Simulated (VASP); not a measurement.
Cr, 1 atom in the cell. It takes space group Im-3m (No. 229, cubic). Conventional cell: a = 2.822 Å, b = 2.822 Å, c = 2.822 Å, α = 90.00°, β = 90.00°, γ = 90.00°. Cr (site symmetry m-3m) has 14 Cr at 2.44 to 2.82 Å within 3.2 Å. 

* Program: VASP 6.6.1
* Task: single point
* Functional: PBE
* Dispersion: D3(BJ)
* Potentials or basis: VASP PAW PBE potentials, release 64 (Cr_pv)
* Cutoff: 500 eV
* k mesh: 20 × 20 × 20
* Occupations: gaussian, width 0.1 eV
* Spin: no spin polarisation
* Dipole correction: no
* Further INCAR settings: ALGO = Normal; EDIFF = 1e-06; NBANDS = 12

Potentials or basis: VASP PAW PBE potentials, release 64 (Cr_pv).

Run with:

```console
$ cat potpaw_PBE.64/Cr_pv/POTCAR > POTCAR
$ mpirun -np 1 vasp_std > vasp.out
```

Hardware: 1 thread of Intel Xeon 8481C, with other jobs on the host.

Problem. How long does it take, and how much memory?

Solution. Wall time 32 s on 1 thread of Intel Xeon 8481C, on a shared host, peak memory 0.15 GiB. Counts: scf iterations 12, k points 256.
